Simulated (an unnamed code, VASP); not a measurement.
**One calculation of BeCd2S3, two programs**

```
CELL_PARAMETERS angstrom
5.10519 0.00000 0.00000
0.00000 5.10519 0.00000
0.00000 0.00000 7.03670
ATOMIC_POSITIONS crystal
Be 0.50000 0.50000 0.50000
Cd 0.00000 0.50000 0.48504
Cd 0.50000 0.00000 0.51496
S 0.00000 0.00000 0.69060
S 0.00000 0.00000 0.30940
S 0.00000 0.00000 0.00000
```

Alike in both runs: functional PBE; k mesh 3 × 3 × 2; occupations gaussian, width 0.15 eV; no spin polarisation.

The unnamed code relaxed the structure, and its values are those at the end. VASP's run is a single point on that final structure, the one shown.

```csv
,VASP,unnamed code
version,VASP 6.6.1,unnamed code
potentials or method,"VASP PAW PBE potentials, release 64 (Be, Cd, S)","scalar-relativistic, plane waves, PAW"
plane-wave cutoff (eV),600,420
valence electrons in the cell,44,60
```

VASP gave:

| Item | Value |
| --- | --- |
| gap on the k mesh at the Fermi level (eV) | none |
| pressure (GPa) | 0.1 |
| rms of the force components (eV/Å) | 0.021 |

Q: Which values does the unnamed code return?

A: gap on the k mesh at the Fermi level (eV): none; pressure (GPa): 0.1; rms of the force components (eV/Å): 0.001.

A gap of «none» marks a metal or a gap that the smearing closes. VASP's potentials hold 44 valence electrons a cell and the unnamed code's 60, so a difference there can come from the potentials and not from the codes.

The k mesh is coarse, so the values compare programs but aren't converged.

Time and hardware:

- unnamed code: 40 s of wall time on 1 thread of an Intel Xeon at 2.7 GHz, started by `dft run input.yaml --threads 1 --pin off --max-ram 2560MiB --backend cpu --events-out ev --progress --plain --runs-dir out`.

Each run was timed once on a host shared with other jobs, which can slow it. The unnamed code's time covers its whole relaxation, of 11 steps. The unnamed code was a development build. These times show the scale of the cost.
